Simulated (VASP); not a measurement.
# Sr (Fm-3m) in VASP: relaxation of cell and atoms with LDA

Aim: the relaxation of cell and atoms of Sr with LDA.

All numbers are computed with VASP 6.6.1; they aren't measurements. Logs are shortened: lines on timing, memory, paths and dates and some standing lists are left out, and cuts for length are marked.

### Step 1. The cell of the first run

It takes space group Fm-3m (No. 225, cubic). Conventional cell: a = 6.085 Å, b = 6.085 Å, c = 6.085 Å, α = 90.00°, β = 90.00°, γ = 90.00°. Within 5.6 Å of Sr (site symmetry m-3m) lie 12 Sr at 4.30 Å.

### Step 2. Relaxation of cell and atoms, LDA

Contents of INCAR:

```
SYSTEM = Sr
  ALGO = Normal
  EDIFF = 1E-7
  EDIFFG = -0.01
  ENCUT = 500
  GGA_COMPAT = .False.
  IBRION = 2
  ISIF = 3
  ISMEAR = -1
  LASPH = .True.
  LCHARG = .False.
  LREAL = .False.
  LWAVE = .False.
  NELM = 120
  NELMIN = 4
  NSW = 80
  PREC = Accurate
  SIGMA = 0.05
```

Contents of KPOINTS:

```
k-points
0
Gamma
  11 11 11
  0 0 0
```

Contents of POSCAR:

```
Sr
1.0
    0.0000000000      3.0423500000      3.0423500000
    3.0423500000      0.0000000000      3.0423500000
    3.0423500000      3.0423500000      0.0000000000
Sr
1
Direct
    0.0000000000      0.0000000000      0.0000000000
```

Potentials or basis: VASP PAW LDA potentials, release 64 (Sr_sv).

Command:

```console
$ cat potpaw_LDA.64/Sr_sv/POTCAR > POTCAR
$ mpirun -np 1 vasp_std > vasp.out
```

OUTCAR:

```text
SYSTEM = Sr
   EDIFF = 1E-7
   EDIFFG = -0.01
   ENCUT = 500
   IBRION = 2
   ISIF = 3
   ISMEAR = -1
   LASPH = .True.
   LREAL = .False.
   NELM = 120
   NELMIN = 4
   NSW = 80
   PREC = Accurate

 ion  position               nearest neighbor table
   1  0.000  0.000  0.000-

  LATTYP: Found a face centered cubic cell.
 ALAT       =     6.0847000000

  Lattice vectors:

 A1 = (   0.0000000000,   3.0423500000,   3.0423500000)
 A2 = (   3.0423500000,   0.0000000000,   3.0423500000)
 A3 = (   3.0423500000,   3.0423500000,   0.0000000000)

Analysis of symmetry for initial positions (statically):
=====================================================================
 Subroutine PRICEL returns:
 Original cell was already a primitive cell.

 Routine SETGRP: Setting up the symmetry group for a
 face centered cubic supercell.

 Subroutine GETGRP returns: Found 48 space group operations
 (whereof 48 operations were pure point group operations)
 out of a pool of 48 trial point group operations.

The static configuration has the point symmetry O_h .

Analysis of symmetry for dynamics (positions and initial velocities):
=====================================================================
 Subroutine PRICEL returns:
 Original cell was already a primitive cell.

 Routine SETGRP: Setting up the symmetry group for a
 face centered cubic supercell.

 Subroutine GETGRP returns: Found 48 space group operations
 (whereof 48 operations were pure point group operations)
 out of a pool of 48 trial point group operations.

The dynamic configuration has the point symmetry O_h .

 Subroutine INISYM returns: Found 48 space group operations
 (whereof 48 operations are pure point group operations),
 and found     1 'primitive' translations

----------------------------------------------------------------------------------------

                                     Primitive cell

  volume of cell :      56.3193

  direct lattice vectors                    reciprocal lattice vectors
     0.000000000  3.042350000  3.042350000    -0.164346640  0.164346640  0.164346640
     3.042350000  0.000000000  3.042350000     0.164346640 -0.164346640  0.164346640
     3.042350000  3.042350000  0.000000000     0.164346640  0.164346640 -0.164346640

  length of vectors
     4.302532631  4.302532631  4.302532631     0.284656730  0.284656730  0.284656730

  position of ions in fractional coordinates (direct lattice)
     0.000000000  0.000000000  0.000000000

  ion indices of the primitive-cell ions
   primitive index   ion index
                 1           1

----------------------------------------------------------------------------------------

 KPOINTS: k-points

Automatic generation of k-mesh.
 Grid dimensions read from file:
 generate k-points for:   11   11   11

 Generating k-lattice:

  Cartesian coordinates                     Fractional coordinates (reciprocal lattice)
    -0.014940604  0.014940604  0.014940604     0.090909091  0.000000000  0.000000000
     0.014940604 -0.014940604  0.014940604     0.000000000  0.090909091  0.000000000
     0.014940604  0.014940604 -0.014940604     0.000000000  0.000000000  0.090909091

  Length of vectors
     0.025877885  0.025877885  0.025877885

  Shift w.r.t. Gamma in fractional coordinates (k-lattice)
     0.000000000  0.000000000  0.000000000

 Subroutine IBZKPT returns following result:
 ===========================================

 Found     56 irreducible k-points:

 Following reciprocal coordinates:
            Coordinates               Weight
  0.000000  0.000000  0.000000      1.000000
  0.090909  0.000000  0.000000      8.000000
  0.181818  0.000000  0.000000      8.000000
  0.272727  0.000000  0.000000      8.000000
  0.363636  0.000000  0.000000      8.000000
  0.454545  0.000000  0.000000      8.000000
[... 16 lines left out ...]
 -0.272727  0.181818  0.000000     24.000000
 -0.181818  0.181818  0.000000     12.000000
 [... further k-points ...]
   k-points           NKPTS =     56   k-points in BZ     NKDIM =     56   number of bands    NBANDS=      9
   number of dos      NEDOS =    301   number of ions     NIONS =      1
   total plane-waves  NPLWV =  32768
   dimension x,y,z NGX =    32 NGY =   32 NGZ =   32
   dimension x,y,z NGXF=    64 NGYF=   64 NGZF=   64
   ions per type =               1
   NGX,Y,Z   is equivalent  to a cutoff of  12.36, 12.36, 12.36 a.u.
   NGXF,Y,Z  is equivalent  to a cutoff of  24.73, 24.73, 24.73 a.u.
 SYSTEM =  Sr
   PREC   = accura    normal or accurate (medium, high low for compatibility)
   ISTART =      0    job   : 0-new  1-cont  2-samecut
   ICHARG =      2    charge: 1-file 2-atom 10-const
   ISPIN  =      1    spin polarized calculation?
   LNONCOLLINEAR =      F non collinear calculations
   LSORBIT =      F    spin-orbit coupling
   LASPH  =      T    aspherical Exc in radial PAW
   ENCUT  =  500.0 eV  36.75 Ry    6.06 a.u.   7.84  7.84  7.84*2*pi/ulx,y,z
   NELM   =    120;   NELMIN=  4; NELMDL= -5     # of ELM steps
   EDIFF  = 0.1E-06   stopping-criterion for ELM
   LREAL  =      F    real-space projection
   EDIFFG = -.1E-01   stopping-criterion for IOM
   NSW    =     80    number of steps for IOM
   IBRION =      2    ionic relax: 0-MD 1-quasi-New 2-CG
   NFREE  =      1    steps in history (QN), initial steepest desc. (CG)
   ISIF   =      3    stress and relaxation
   ISYM   =      2    0-nonsym 1-usesym 2-fastsym
   POTIM  = 0.5000    time-step for ionic-motion
   TEBEG  =    0.0;   TEEND  =   0.0 temperature during run
   PSTRESS=    0.0 pullay stress
   NELECT =      10.0000    total number of electrons
   NUPDOWN=      -1.0000    fix difference up-down
   EMIN   =  10.00;   EMAX   =-10.00  energy-range for DOS
   EFERMI =   0.00;   METHOD = LEGACY
   ISMEAR =    -1;   SIGMA  =   0.05  broadening in eV -4-tet -1-fermi 0-gaus
   EFERMI_NEDOS =   21; number of points for ismear=-14 and -15
   IALGO  =     38    algorithm
   IMIX   =      4    mixing-type and parameters
     AMIX     =   0.40;   BMIX     =  1.00
     AMIX_MAG =   1.60;   BMIX_MAG =  1.00
  volume/ion in A,a.u.               =      56.32       380.06
  Fermi-wavevector in a.u.,A,eV,Ry     =   0.920144  1.738819 11.519569  0.846664
  Thomas-Fermi vector in A             =   2.045416
   LORBIT       =      0    0 simple, 1 ext, 2 COOP (PROOUT), +10 PAW based schemes
   GGA     = CA    functional components
   LHFCALC =     F    Hartree Fock is set to
   AEXX    =    0.0000 exact exchange contribution
   IVDW    =     0    specifies the selected vdW correction
   LEPSILON=     F    determine dielectric tensor
   LRPA    =     F    only Hartree local field effects (RPA)
 conjugate gradient relaxation of ions
 non-spin polarized calculation
  energy-cutoff  :      500.00
  volume of cell :       56.32
 maximum number of plane-waves:      1459
   NGX = 15   NGY = 15   NGZ = 15

--------------------------------------- Ionic step        1  -------------------------------------------

 number of electron      10.0000000 magnetization

 Free energy of the ion-electron system (eV)
  ---------------------------------------------------
  ext. energy  EPLUGINS =         0.00000000
  ---------------------------------------------------
  free energy    TOTEN  =        -1.85964309 eV

  energy without entropy =       -1.84909439  energy(sigma->0) =       -1.85436874

------------------------ aborting loop because EDIFF is reached ----------------------------------------

  FORCE on cell =-STRESS in cart. coord.  units (eV):
  Direction    XX          YY          ZZ          XY          YZ          ZX
  --------------------------------------------------------------------------------------
  -------------------------------------------------------------------------------------
  Total       -0.5614979     -0.5614979     -0.5614979      0.0000000      0.0000000     -0.0000000
  in kB      -15.9735416    -15.9735416    -15.9735416      0.0000000      0.0000000     -0.0000000
  external PRESSURE =     -15.9735416 kB  Pullay stress =       0.0000000 kB
[... 90 lines left out ...]
  energy  without entropy=       -1.8960831337  energy(sigma->0) =       -1.89945182

--------------------------------------- Ionic step        4  -------------------------------------------

 number of electron      10.0000000 magnetization

 Free energy of the ion-electron system (eV)
  ---------------------------------------------------
  ext. energy  EPLUGINS =         0.00000000
  ---------------------------------------------------
  free energy    TOTEN  =        -1.90293639 eV

  energy without entropy =       -1.89639311  energy(sigma->0) =       -1.89966475

 E-fermi :   1.8863     XC(G=0):  -7.9582

 val. band max:        1.8461173696   @ k =  -0.2727   0.4545   0.1818
 cond. band min:       1.9872405812   @ k =  -0.3636   0.2727   0.0909
 fundamental gap:      0.1411232116
 Fermi energy:         1.8862797425

 k-point     1 :       0.0000    0.0000    0.0000
  band No.  band energies     occupation
      1     -34.3626      2.00000
      2     -16.3149      2.00000
      3     -16.3149      2.00000
      4     -16.3149      2.00000
      5      -1.9829      2.00000
      6       4.2349      0.00000
      7       4.2349      0.00000
      8       4.2349      0.00000
      9       5.9032      0.00000
[... 265 lines left out ...]
 k-point    24 :      -0.1818    0.1818    0.0000
  band No.  band energies     occupation
      1     -34.3453      2.00000
      2     -16.4883      2.00000
      3     -16.3871      2.00000
      4     -16.3359      2.00000
      5      -0.5181      2.00000
      6       3.0046      0.00000
      7       3.8728      0.00000
      8       4.9171      0.00000
      9       5.0272      0.00000

 [... further k-points ...]
[... 5 lines left out ...]
  --------------------------------------------------------------------------------------
  -------------------------------------------------------------------------------------
  Total        0.0012747      0.0012747      0.0012747      0.0000000     -0.0000000      0.0000000
  in kB        0.0420759      0.0420759      0.0420759      0.0000000     -0.0000000      0.0000000
  external PRESSURE =       0.0420759 kB  Pullay stress =       0.0000000 kB
[... 16 lines left out ...]
  FREE ENERGIE OF THE ION-ELECTRON SYSTEM (eV)
  ---------------------------------------------------
  free  energy   TOTEN  =        -1.9029363881 eV

  energy  without entropy=       -1.8963931062  energy(sigma->0) =       -1.89966475

 reached required accuracy - stopping structural energy minimisation
```

It took 36 s on 1 thread of Intel Xeon (Emerald Rapids), shared host; peak memory 0.18 GiB.

Results:

```yaml
Free_energy: -1.9029 eV
Relaxed_volume: 48.54 Å³/atom
Relaxed_cell: a = 4.094 Å, b = 4.094 Å, c = 4.094 Å, α = 60.00°, β = 60.00°, γ = 60.00°
Space_group_after_relaxing_to_0.1_Å: Fm-3m (No. 225)
Energy_gained_by_relaxing: 43.3 meV/atom
Ionic_steps: 4
Pressure_after_relaxing: 0.0 GPa
```

Step by step:
```csv
step,energy change (eV),largest force (eV/Å),pressure (GPa),volume (Å³)
1,0.0000,0.0000,-1.60,56.32
2,-0.0344,0.0000,-0.82,51.87
3,-0.0432,0.0000,-0.10,48.92
4,-0.0433,0.0000,0.00,48.54
```

Final structure:
```cif
data_structure
_symmetry_space_group_name_H-M 'P 1'
_symmetry_Int_Tables_number 1
_cell_length_a 4.0944
_cell_length_b 4.0944
_cell_length_c 4.0944
_cell_angle_alpha 60.000
_cell_angle_beta 60.000
_cell_angle_gamma 60.000
_cell_volume 48.54
loop_
_atom_site_label
_atom_site_type_symbol
_atom_site_fract_x
_atom_site_fract_y
_atom_site_fract_z
_atom_site_occupancy
Sr1 Sr 0.00000 0.00000 0.00000 1
```
